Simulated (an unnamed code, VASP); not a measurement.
**NiGe: VASP beside the unnamed code**

Contents of INCAR:

```
SYSTEM = NiGe
PREC = Accurate ; ENCUT = 520
EDIFF = 1E-6 ; ISMEAR = 0
SIGMA = 0.1 ; LREAL = .FALSE.
LASPH = .TRUE. ; NELM = 150
ALGO = Normal ; ISIF = 2
LWAVE = .FALSE. ; LCHARG = .FALSE.
ISPIN = 2 ; MAGMOM = 1 -1 0 0
LORBIT = 11 ; LMAXMIX = 4
GGA = PS ; NBANDS = 36
```

KPOINTS

```
regular mesh
0
G
  16 16 6
  0 0 0
```

POSCAR

```
NiGe
1.0
    2.9294239795      0.0000000000      0.0000000000
    0.0000000000      2.9294239795      0.0000000000
    0.0000000000      0.0000000000      5.8533997001
Ni Ge
2 2
Direct
    1.0000000000      0.0000000000      0.0000000000
    1.0000000000      0.0000000000      0.5000000000
    0.5000000000      0.5000000000      0.2500000000
    0.5000000000      0.5000000000      0.7500000000
```

Input for the unnamed code:

```yaml
crystal:
  lattice:
    - [2.9294239795, 0.0, 0.0]
    - [0.0, 2.9294239795, 0.0]
    - [0.0, 0.0, 5.8533997001]
  atoms:
    - { symbol: Ni, position: [1.0, 0.0, 0.0], spin: 1.0 }
    - { symbol: Ge, position: [0.5, 0.5, 0.25] }
    - { symbol: Ni, position: [1.0, 0.0, 0.5], spin: -1.0 }
    - { symbol: Ge, position: [0.5, 0.5, 0.75] }
basis:
  ecutwfc: 420
kpoints:
  mp_grid: { grid: [16, 16, 6] }
hamiltonian:
  xc: pbesol
scf:
  occupations: { method: gaussian, width: 0.1 }
  lower_state_search: "off"
output:
  forces: true
  stress: true
  eigenvalues: true
  populations: true
magnetization:
  spin_polarized: true
```

Alike in both runs: task single point; functional PBEsol; k mesh 16 × 16 × 6; occupations gaussian, width 0.1 eV; collinear spin.

|  | VASP | unnamed code |
| --- | --- | --- |
| version | VASP 6.6.1 | unnamed code |
| potentials or method | VASP PAW PBE potentials, release 64 (Ni, Ge_d) | scalar-relativistic, plane waves, PAW |
| plane-wave cutoff (eV) | 520 | 420 |
| valence electrons in the cell | 48 | 64 |

```tsv
	VASP	unnamed code	unnamed code less VASP
gap on the k mesh at the Fermi level (eV)	none	none	-
pressure (GPa)	0.1	0.0	-0.15
net moment per atom (μB)	0.00	0.00	0.000
```

VASP's potentials were made for PBE, not for PBEsol. A gap of «none» marks a metal or a gap that the smearing closes. VASP's potentials hold 48 valence electrons a cell and the unnamed code's 64, so a difference there can come from the potentials and not from the codes. The unnamed code's warnings: seeded moment not kept.

Cost of the runs:

- unnamed code: 21 s of wall time on 1 thread of an Intel Xeon Platinum 8488C (Sapphire Rapids), started by `dft run input.yaml --threads 1 --pin off --max-ram 2560MiB --backend cpu --events-out ev --progress --plain --runs-dir out`.

Each time is that of a single run on a host shared with other jobs, which can slow it. A run may also have computed things that aren't shown. The unnamed code was a development build. These times show the scale of the cost.
